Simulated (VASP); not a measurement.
# KTaO3 (Pm-3m) in VASP: a series of runs, part 2 of 3

VASP 6.6.1.

**3. Dielectric tensor, r2SCAN (strain -1.0%)**

Input file INCAR:

```
PREC = Accurate
ENCUT = 520
EDIFF = 1E-8
ISMEAR = 0
SIGMA = 0.01
LREAL = False
LASPH = True
NELM = 100
ALGO = Normal
ISIF = 2
LWAVE = False
LCHARG = False
METAGGA = R2SCAN
LMIXTAU = True
LCALCEPS = True
```

Input file KPOINTS:

```
Automatic mesh
0
Gamma
  6 6 6
```

Input file POSCAR:

```
KTaO3
1.0
    3.9502297920      0.0000000000      0.0000000000
    0.0000000000      3.9502297920      0.0000000000
    0.0000000000      0.0000000000      3.9502297920
K Ta O
1 1 3
Direct
    0.0000000000      0.0000000000      0.0000000000
    0.5000000000      0.5000000000      0.5000000000
    0.5000000000      0.5000000000      0.0000000000
    0.5000000000      0.0000000000      0.5000000000
    0.0000000000      0.5000000000      0.5000000000
```

Potentials or basis: VASP PAW PBE potentials, release 64 (K_sv, Ta_pv, O).

Started as:

```
cat potpaw_PBE.64/K_sv/POTCAR potpaw_PBE.64/Ta_pv/POTCAR potpaw_PBE.64/O/POTCAR > POTCAR
mpirun -np 1 vasp_std > vasp.out
```

OUTCAR:

```text
PREC = Accurate
   ENCUT = 520
   EDIFF = 1E-8
   ISMEAR = 0
   LREAL = False
   LASPH = True
   NELM = 100
   ISIF = 2
   METAGGA = R2SCAN

 ion  position               nearest neighbor table
   1  0.000  0.000  0.000-   3 2.79   4 2.79   5 2.79   4 2.79   5 2.79   3 2.79   5 2.79   5 2.79
                             3 2.79   4 2.79   4 2.79   3 2.79   2 3.42   2 3.42   2 3.42   2 3.42
   2  0.500  0.500  0.500-   3 1.98   4 1.98   5 1.98   3 1.98   4 1.98   5 1.98   1 3.42   1 3.42
                             1 3.42   1 3.42   1 3.42   1 3.42   1 3.42   1 3.42
   3  0.500  0.500  0.000-   2 1.98   2 1.98   1 2.79   1 2.79   1 2.79   1 2.79
   4  0.500  0.000  0.500-   2 1.98   2 1.98   1 2.79   1 2.79   1 2.79   1 2.79
   5  0.000  0.500  0.500-   2 1.98   2 1.98   1 2.79   1 2.79   1 2.79   1 2.79

  LATTYP: Found a simple cubic cell.
 ALAT       =     3.9502297920

  Lattice vectors:

 A1 = (   3.9502297920,   0.0000000000,   0.0000000000)
 A2 = (   0.0000000000,   3.9502297920,   0.0000000000)
 A3 = (   0.0000000000,   0.0000000000,   3.9502297920)

Analysis of symmetry for initial positions (statically):
=====================================================================
 Subroutine PRICEL returns:
 Original cell was already a primitive cell.

 Routine SETGRP: Setting up the symmetry group for a
[... 836 lines left out ...]
    3    -0.00000     0.00000     1.13415
 ion    2
    1     8.50182    -0.00000    -0.00000
    2    -0.00000     8.50182     0.00000
    3    -0.00000    -0.00000     8.50182
 ion    3
    1    -1.64949     0.00000     0.00000
    2     0.00000    -1.64949    -0.00000
    3    -0.00000     0.00000    -6.33699
 ion    4
    1    -1.64949    -0.00000     0.00000
    2    -0.00000    -6.33699    -0.00000
    3    -0.00000    -0.00000    -1.64949
 ion    5
    1    -6.33699    -0.00000     0.00000
    2    -0.00000    -1.64949     0.00000
    3    -0.00000    -0.00000    -1.64949

  FORCE on cell =-STRESS in cart. coord.  units (eV):
  Direction    XX          YY          ZZ          XY          YZ          ZX
  --------------------------------------------------------------------------------------
  -------------------------------------------------------------------------------------
  Total        3.0080072      3.0080072      3.0080072      0.0000000     -0.0000000      0.0000000
  in kB       78.1848080     78.1848080     78.1848080      0.0000000     -0.0000000      0.0000000
  external PRESSURE =      78.1848080 kB  Pullay stress =       0.0000000 kB

 VOLUME and BASIS-vectors are now :
 -----------------------------------------------------------------------------
  energy-cutoff  :      520.00
  volume of cell :       61.64
      direct lattice vectors                 reciprocal lattice vectors
     3.950229792  0.000000000  0.000000000     0.253149830  0.000000000  0.000000000
     0.000000000  3.950229792  0.000000000     0.000000000  0.253149830  0.000000000
     0.000000000  0.000000000  3.950229792     0.000000000  0.000000000  0.253149830

 POSITION                                       TOTAL-FORCE (eV/Angst)
 -----------------------------------------------------------------------------------
      0.00000      0.00000      0.00000         0.000000      0.000000      0.000000
      1.97511      1.97511      1.97511         0.000000      0.000000      0.000000
      1.97511      1.97511      0.00000         0.000000      0.000000      0.000000
      1.97511      0.00000      1.97511         0.000000      0.000000      0.000000
      0.00000      1.97511      1.97511         0.000000      0.000000      0.000000
 -----------------------------------------------------------------------------------
    total drift:                                0.000000      0.000000     -0.000000

  FREE ENERGIE OF THE ION-ELECTRON SYSTEM (eV)
  ---------------------------------------------------
  free  energy   TOTEN  =       -87.1490947401 eV

  energy  without entropy=      -87.1490947401  energy(sigma->0) =      -87.14909474
```

Wall time 37 min (1 thread of Intel Xeon 6975P-C (Granite Rapids), shared host); peak memory 0.37 GiB.

What came out:

* Band gap on the k mesh: 2.67 eV (least direct gap 3.31 eV)
* Electronic dielectric tensor (diagonal): 4.86
* Born charges (mean of the diagonal): K +1.13; Ta +8.50; O -3.21 e

Levels at points of the mesh, in eV from the valence-band top:
| k point | band 15 | band 16 | band 17 | band 18 | band 19 | band 20 | band 21 | band 22 | band 23 |
| --- | --- | --- | --- | --- | --- | --- | --- | --- | --- |
| (0.00, 0.00, 0.00) | -1.14 | -1.14 | -0.64 | -0.64 | -0.64 | 2.67 | 2.67 | 2.67 | 7.66 |
| (0.50, 0.00, 0.00) | -2.40 | -2.21 | -1.62 | -0.88 | -0.88 | 2.84 | 5.64 | 5.64 | 7.45 |
| (0.50, 0.50, 0.00) | -2.93 | -1.68 | -1.50 | -1.50 | -0.04 | 5.68 | 5.68 | 7.04 | 8.51 |
| (0.50, 0.50, 0.50) | -4.06 | -4.06 | 0.00 | 0.00 | 0.00 | 7.20 | 7.20 | 7.20 | 9.75 |

Electronic dielectric tensor:
```
4.86 0.00 0.00
0.00 4.86 0.00
0.00 0.00 4.86
```

Born effective charge tensors (e):
atom 1, K
```
1.13 0.00 0.00
0.00 1.13 0.00
0.00 0.00 1.13
```
atom 2, Ta
```
8.50 0.00 0.00
0.00 8.50 0.00
0.00 0.00 8.50
```
atom 3, O
```
-1.65  0.00  0.00
 0.00 -1.65  0.00
 0.00  0.00 -6.34
```
atom 4, O
```
-1.65  0.00  0.00
 0.00 -6.34  0.00
 0.00  0.00 -1.65
```
atom 5, O
```
-6.34  0.00  0.00
 0.00 -1.65  0.00
 0.00  0.00 -1.65
```

Dipole moments of the cell (e·Å, modulo the quantum): ionic -45.428, -45.428, -45.428; electronic -3.950, -3.950, 3.963

Caveat: the cell differs from its parent crystal (strain -1.0%); the PAW data sets were made with another functional, which shifts forces and pressure a little; spin-orbit coupling is left out, which moves the levels of the heavy elements. A k mesh can miss the band edges.

**4. Dielectric tensor, r2SCAN**

This run uses another cell than the first one, of 12.71 Å³/atom.

Input file INCAR:

```
  ALGO = Normal
  EDIFF = 1E-8
  ENCUT = 520
  ISIF = 2
  ISMEAR = 0
  LASPH = T
  LCALCEPS = T
  LCHARG = F
  LMIXTAU = T
  LREAL = F
  LWAVE = F
  METAGGA = R2SCAN
  NELM = 60
  PREC = Accurate
  SIGMA = 0.01
```

Input file KPOINTS:

```
k-points
0
Gamma
  6 6 6
```

Changes to POSCAR since step 3:

```diff
@@ -2,5 +2,5 @@
 1.0
-    3.9502297920      0.0000000000      0.0000000000
-    0.0000000000      3.9502297920      0.0000000000
-    0.0000000000      0.0000000000      3.9502297920
+    3.9901311030      0.0000000000      0.0000000000
+    0.0000000000      3.9901311030      0.0000000000
+    0.0000000000      0.0000000000      3.9901311030
 K Ta O
```

Potentials or basis: VASP PAW PBE potentials, release 64 (K_sv, Ta_pv, O).

Started as:

```
cat potpaw_PBE.64/K_sv/POTCAR potpaw_PBE.64/Ta_pv/POTCAR potpaw_PBE.64/O/POTCAR > POTCAR
mpirun -np 1 vasp_std > vasp.out
```

OUTCAR:

```text
EDIFF = 1E-8
   ENCUT = 520
   ISIF = 2
   ISMEAR = 0
   LASPH = T
   LREAL = F
   METAGGA = R2SCAN
   NELM = 60
   PREC = Accurate

 ion  position               nearest neighbor table
   1  0.000  0.000  0.000-   3 2.82   4 2.82   5 2.82   4 2.82   5 2.82   3 2.82   5 2.82   5 2.82
                             3 2.82   4 2.82   4 2.82   3 2.82   2 3.46   2 3.46   2 3.46   2 3.46
   2  0.500  0.500  0.500-   3 2.00   4 2.00   5 2.00   3 2.00   4 2.00   5 2.00   1 3.46   1 3.46
                             1 3.46   1 3.46   1 3.46   1 3.46   1 3.46   1 3.46
   3  0.500  0.500  0.000-   2 2.00   2 2.00   1 2.82   1 2.82   1 2.82   1 2.82
   4  0.500  0.000  0.500-   2 2.00   2 2.00   1 2.82   1 2.82   1 2.82   1 2.82
   5  0.000  0.500  0.500-   2 2.00   2 2.00   1 2.82   1 2.82   1 2.82   1 2.82

  LATTYP: Found a simple cubic cell.
 ALAT       =     3.9901311030

  Lattice vectors:

 A1 = (   3.9901311030,   0.0000000000,   0.0000000000)
 A2 = (   0.0000000000,   3.9901311030,   0.0000000000)
 A3 = (   0.0000000000,   0.0000000000,   3.9901311030)

Analysis of symmetry for initial positions (statically):
=====================================================================
 Subroutine PRICEL returns:
 Original cell was already a primitive cell.

 Routine SETGRP: Setting up the symmetry group for a
 simple cubic supercell.

 Subroutine GETGRP returns: Found 48 space group operations
 (whereof 48 operations were pure point group operations)
 out of a pool of 48 trial point group operations.

The static configuration has the point symmetry O_h .

Analysis of symmetry for dynamics (positions and initial velocities):
=====================================================================
 Subroutine PRICEL returns:
[... 801 lines left out ...]
           4.911448     0.000000    -0.000000
          -0.000000     4.911448     0.000000
          -0.000000    -0.000000     4.911448
 ------------------------------------------------------

 PIEZOELECTRIC TENSOR (including local field effects) (e Angst)
          XX          YY          ZZ          XY          YZ          ZX
  --------------------------------------------------------------------------------
  x     0.00000     0.00000     0.00000     0.00000     0.00000     0.00000
  y     0.00000     0.00000     0.00000     0.00000     0.00000     0.00000
  z     0.00000     0.00000     0.00000     0.00000     0.00000     0.00000

 PIEZOELECTRIC TENSOR (including local field effects) (C/m^2)
          XX          YY          ZZ          XY          YZ          ZX
  --------------------------------------------------------------------------------
  x     0.00000     0.00000     0.00000     0.00000     0.00000     0.00000
  y     0.00000     0.00000     0.00000     0.00000     0.00000     0.00000
  z     0.00000     0.00000     0.00000     0.00000     0.00000     0.00000

 BORN EFFECTIVE CHARGES (including local field effects) (in |e|, cummulative output)
 ---------------------------------------------------------------------------------
 ion    1
    1     1.13216    -0.00000    -0.00000
    2     0.00000     1.13216    -0.00000
    3    -0.00000    -0.00000     1.13216
 ion    2
    1     8.54060     0.00000    -0.00000
    2     0.00000     8.54060     0.00000
    3    -0.00000    -0.00000     8.54060
 ion    3
    1    -1.64262     0.00000    -0.00000
    2    -0.00000    -1.64262    -0.00000
    3    -0.00000     0.00000    -6.38752
 ion    4
    1    -1.64262    -0.00000    -0.00000
    2    -0.00000    -6.38752    -0.00000
    3     0.00000     0.00000    -1.64262
 ion    5
    1    -6.38752    -0.00000    -0.00000
    2     0.00000    -1.64262     0.00000
    3     0.00000     0.00000    -1.64262

  FORCE on cell =-STRESS in cart. coord.  units (eV):
  Direction    XX          YY          ZZ          XY          YZ          ZX
  --------------------------------------------------------------------------------------
  -------------------------------------------------------------------------------------
  Total        0.3657473      0.3657473      0.3657473      0.0000000     -0.0000000      0.0000000
  in kB        9.2242312      9.2242312      9.2242312      0.0000000     -0.0000000      0.0000000
  external PRESSURE =       9.2242312 kB  Pullay stress =       0.0000000 kB

 VOLUME and BASIS-vectors are now :
 -----------------------------------------------------------------------------
  energy-cutoff  :      520.00
  volume of cell :       63.53
      direct lattice vectors                 reciprocal lattice vectors
     3.990131103  0.000000000  0.000000000     0.250618332  0.000000000  0.000000000
     0.000000000  3.990131103  0.000000000     0.000000000  0.250618332  0.000000000
     0.000000000  0.000000000  3.990131103     0.000000000  0.000000000  0.250618332

 POSITION                                       TOTAL-FORCE (eV/Angst)
 -----------------------------------------------------------------------------------
      0.00000      0.00000      0.00000         0.000000      0.000000      0.000000
      1.99507      1.99507      1.99507         0.000000      0.000000      0.000000
      1.99507      1.99507      0.00000         0.000000      0.000000      0.000000
      1.99507      0.00000      1.99507         0.000000      0.000000      0.000000
      0.00000      1.99507      1.99507         0.000000      0.000000      0.000000
 -----------------------------------------------------------------------------------
    total drift:                                0.000000      0.000000     -0.000000

  FREE ENERGIE OF THE ION-ELECTRON SYSTEM (eV)
  ---------------------------------------------------
  free  energy   TOTEN  =       -87.2024821267 eV

  energy  without entropy=      -87.2024821267  energy(sigma->0) =      -87.20248213
```

OSZICAR:

```text
N       E                     dE             d eps       ncg     rms          rms(c)
DAV:   1     0.282714399957E+03    0.28271E+03   -0.22269E+04   920   0.172E+03
DAV:   2    -0.884884078337E+02   -0.37120E+03   -0.36438E+03  1140   0.465E+02
[... 13 lines left out ...]
DMP:  16    -0.872024820200E+02   -0.62612E-07   -0.45659E-07   920   0.429E-07   0.137E-06
DMP:  17    -0.872024820610E+02   -0.41036E-07   -0.30224E-07   920   0.282E-07   0.912E-07
DMP:  18    -0.872024820880E+02   -0.27026E-07   -0.20076E-07   920   0.187E-07   0.607E-07
DMP:  19    -0.872024821061E+02   -0.18080E-07   -0.13426E-07   920   0.125E-07   0.405E-07
DMP:  20    -0.872024821185E+02   -0.12391E-07   -0.90552E-08   920   0.845E-08   0.273E-07
DMP:  21    -0.872024821267E+02   -0.81736E-08   -0.61455E-08   920   0.575E-08   0.185E-07
   1 F= -.87202482E+02 E0= -.87202482E+02  d E =-.273375E-61
```

Wall time 41 min (1 thread of Intel Xeon 6975P-C (Granite Rapids), shared host); peak memory 0.39 GiB.

What came out:

```
Band gap on the k mesh                  : 2.59 eV (least direct gap 3.25 eV)
Electronic dielectric tensor (diagonal) : 4.91
Born charges (mean of the diagonal)     : K +1.13; Ta +8.54; O -3.22 e
```

Electronic dielectric tensor:
```
4.91 0.00 0.00
0.00 4.91 0.00
0.00 0.00 4.91
```

Born effective charge tensors (e):
atom 1, K
```
1.13 0.00 0.00
0.00 1.13 0.00
0.00 0.00 1.13
```
atom 2, Ta
```
8.54 0.00 0.00
0.00 8.54 0.00
0.00 0.00 8.54
```
atom 3, O
```
-1.64  0.00  0.00
 0.00 -1.64  0.00
 0.00  0.00 -6.39
```
atom 4, O
```
-1.64  0.00  0.00
 0.00 -6.39  0.00
 0.00  0.00 -1.64
```
atom 5, O
```
-6.39  0.00  0.00
 0.00 -1.64  0.00
 0.00  0.00 -1.64
```

Dipole moments of the cell (e·Å, modulo the quantum): ionic -45.887, -45.887, -45.887; electronic -3.990, -3.990, 4.004

Caveat: the PAW data sets were made with another functional, which shifts forces and pressure a little; spin-orbit coupling is left out, which moves the levels of the heavy elements. A k mesh can miss the band edges.

(Part 2 of 3 ends here.)
